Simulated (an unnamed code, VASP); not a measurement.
# EuS: VASP beside the unnamed code

INCAR

```
PREC = Accurate
ENCUT = 600
EDIFF = 1E-6
ISMEAR = -1
SIGMA = 0.1
LREAL = False
LASPH = True
NELM = 200
ALGO = Normal
ISIF = 2
LWAVE = False
LCHARG = True
ISPIN = 2
MAGMOM = 9.1 0
LORBIT = 11
LMAXMIX = 6
GGA = PE
LELF = True
LVHAR = True
NBANDS = 22
GGA_COMPAT = False
```

File KPOINTS:

```
Automatic mesh
0
Gamma
  10 10 10
```

Contents of POSCAR:

```
EuS
1.0
    4.2122350000      0.0000000000      0.0000000000
    2.1061175000      3.6479025167      0.0000000000
    2.1061175000      1.2159675056      3.4392754756
Eu S
1 1
Direct
    0.0000000000      0.0000000000      0.0000000000
    0.5000000000      0.5000000000      0.5000000000
```

Input for the unnamed code:

```yaml
crystal:
  lattice:
    a: 4.212235
    b: 4.212235
    c: 4.212235
    alpha: 60.0
    beta: 60.0
    gamma: 60.0
  atoms:
    - { symbol: Eu, position: [0.0, 0.0, 0.0] }
    - { symbol: S, position: [0.5, 0.5, 0.5] }
basis:
  ecutwfc: 470.0
kpoints:
  mp_grid:
    grid: [10, 10, 10]
hamiltonian:
  hubbard:
    - { species: Eu, l: f, u_eff: 0.0 }
magnetization:
  spin_polarized: true
  per_species:
    Eu: 9.1
scf:
  occupations:
    method: fermi_dirac
    width: 0.1
output:
  eigenvalues: true
```

Alike in both runs: task single point; functional PBE; k mesh 10 × 10 × 10; occupations fermi-dirac, width 0.1 eV; collinear spin.

|  | VASP | unnamed code |
| --- | --- | --- |
| version | VASP 6.6.1 | unnamed code |
| potentials or method | VASP PAW PBE potentials, release 64 (Eu, S), cutoff 600 eV | plane waves, PAW |
| valence electrons in the cell | 23 | 23 |

The unnamed code gave:

* gap on the k mesh at the Fermi level (eV): none
* net moment per atom (μB): 3.48
* size of the moment on the site where the two differ most (μB): 6.75

Problem. What did VASP give for the same quantities?

Solution. gap on the k mesh at the Fermi level (eV): none; net moment per atom (μB): 3.48; size of the moment on the site where the two differ most (μB): 6.57.

Site moments also hang on the region over which each program counts them. A gap of «none» marks a metal or a gap that the smearing closes. The unnamed code's warnings: given moment on shells.

Neither program's run includes spin-orbit coupling.
